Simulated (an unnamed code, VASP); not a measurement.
## Two plane-wave programs on Te

The input INCAR:

```
SYSTEM = Te
  PREC = Accurate
  ENCUT = 520
  EDIFF = 1E-6
  ISMEAR = -1
  SIGMA = 0.1
  LREAL = .FALSE.
  LASPH = .TRUE.
  NELM = 100
  ALGO = Normal
  ISIF = 2
  LWAVE = .FALSE.
  LCHARG = .TRUE.
  GGA = PS
  LELF = .TRUE.
  LVHAR = .TRUE.
  NBANDS = 16
```

Contents of KPOINTS:

```
Automatic mesh
0
G
  9 9 6
  0 0 0
```

POSCAR

```
Te
1.0
    4.4540000000      0.0000000000      0.0000000000
   -2.2270000000      3.8572771485      0.0000000000
    0.0000000000      0.0000000000      5.9240000000
Te
3
Direct
    0.7310000000      0.7310000000     -0.0016880486
    0.0000000000      0.2690000000      0.6666666667
    0.2690000000      0.0000000000      0.3333333333
```

Input for the unnamed code:

```yaml
crystal:
  lattice:
    - [4.454, 0.0, 0.0]
    - [-2.227, 3.8572771485, 0.0]
    - [0.0, 0.0, 5.924]
  atoms:
    - { symbol: Te, position: [0.731, 0.731, -0.0016880486] }
    - { symbol: Te, position: [0.0, 0.269, 0.6666666667] }
    - { symbol: Te, position: [0.269, 0.0, 0.3333333333] }
hamiltonian:
  xc: pbesol
kpoints:
  mp_grid: { grid: [9, 9, 6] }
scf:
  occupations: { method: fermi_dirac, width: 0.1 }
  convergence: { dr2_threshold: 1.0e-11 }
basis:
  ecutwfc: 600
output:
  forces: true
```

Alike in both runs: task single point; functional PBEsol; k mesh 9 × 9 × 6; occupations fermi-dirac, width 0.1 eV; no spin polarisation.

```csv
,VASP,unnamed code
version,VASP 6.6.1,unnamed code
potentials or method,"VASP PAW PBE potentials, release 64 (Te)","scalar-relativistic, plane waves, PAW"
plane-wave cutoff (eV),520,600
valence electrons in the cell,18,48
```

```tsv
	VASP	unnamed code	unnamed code less VASP
rms of the force components (eV/Å)	0.080	0.067	-0.0129
```

VASP's potentials were made for PBE, not for PBEsol. Atom by atom the forces differ by 0.013 eV/Å (rms over components). VASP's potentials hold 18 valence electrons a cell and the unnamed code's 48, so a difference there can come from the potentials and not from the codes.

Neither program's run includes spin-orbit coupling.

Time and hardware:

|  | unnamed code | VASP |
| --- | --- | --- |
| wall time | 65 s | not given |
| run on | 2 threads | 1 core |
| processor | Intel Xeon Platinum 8259CL (Skylake/Cascade Lake) | Intel Xeon Platinum 8375C (Ice Lake) |
| launch command | `dft run input.yaml --threads 2 --pin off --max-ram 6144MiB --backend cpu --events-out ev --progress --plain --runs-dir out` | `mpirun -np 1 vasp_std > vasp.out` |

Each run was timed once on a host shared with other jobs, which can slow it. A run may also have computed things that aren't shown. The unnamed code was a development build. These times show the scale of the cost.
